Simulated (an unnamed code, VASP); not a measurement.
# One calculation of Hf, two programs

The input INCAR:

```
ALGO = Normal ; EDIFF = 1E-7
ENCUT = 520 ; ISIF = 2
ISMEAR = 1 ; LASPH = T
LCHARG = F ; LREAL = F
LWAVE = F ; NBANDS = 17
NELM = 100 ; PREC = Accurate
SIGMA = 0.1
```

File KPOINTS:

```
k-points
0
Gamma
  12 12 7
```

The input POSCAR:

```
Hf
1.0
    3.1183974891      0.0000000000      0.0000000000
   -1.5591987445      2.7006114446      0.0000000000
    0.0000000000      0.0000000000      4.9475473504
Hf
2
Direct
    0.3333333333      0.6666666667      0.2500000000
    0.6666666667      0.3333333333      0.7500000000
```

Input for the unnamed code:

```yaml
crystal:
  lattice:
    - [3.1183974891, 0.0, 0.0]
    - [-1.5591987445, 2.7006114446, 0.0]
    - [0.0, 0.0, 4.9475473504]
  atoms:
    - { symbol: Hf, position: [0.3333333333, 0.6666666667, 0.25] }
    - { symbol: Hf, position: [0.6666666667, 0.3333333333, 0.75] }
hamiltonian:
  xc: lda
  pseudopotentials:
    kind: paw
    paw:
      Hf: "pseudopotentials/Hf.paw"
basis:
  ecutwfc: 420
  fft_grid_basis: typed
kpoints:
  mp_grid: { grid: [12, 12, 7], shift: [0, 0, 0] }
magnetization:
  spin_polarized: false
scf:
  occupations: { method: cold, width: 0.1 }
  lower_state_search: "off"
output:
  stress: true
  write_density: true
  write_potential: true
  elf: true
  volumetric_format: npy
```

Alike in both runs: task single point; functional LDA; k mesh 12 × 12 × 7; no spin polarisation.

```csv
,VASP,unnamed code
version,VASP 6.6.1,unnamed code
potentials or method,"VASP PAW LDA potentials, release 64 (Hf_pv), cutoff 520 eV","plane waves (420 eV) with PAW, scalar-relativistic"
occupations,"methfessel-paxton of order 1, width 0.1 eV","cold, width 0.1 eV"
valence electrons in the cell,20,52
```

|  | VASP | unnamed code | unnamed code less VASP |
| --- | --- | --- | --- |
| pressure (GPa) | 0.1 | 0.0 | -0.11 |
| traceless stress, the component that is largest in VASP (GPa) | -0.24 | -0.15 | +0.084 |

LDA's correlation is that of Perdew and Zunger in VASP and of Perdew and Wang (1992) in the unnamed code. VASP's potentials hold 20 valence electrons a cell and the unnamed code's 52, so a difference there can come from the potentials and not from the codes.

Spin-orbit coupling is off throughout.

Run times:

|  | unnamed code | VASP |
| --- | --- | --- |
| wall time | 2.6 s | not given |
| run on | 2 threads | 1 core |
| processor | Arm Neoverse V2 | Intel Xeon 6975P-C (Granite Rapids) |
| launch command | `dft run input.yaml --threads 2 --pin off --max-ram 5120MiB --backend cpu --events-out ev --progress --plain --runs-dir out` | `mpirun -np 1 vasp_std > vasp.out` |

Each run was timed once on a shared host, so it is rough. A run may also have computed things that aren't shown. The unnamed code was a development build.
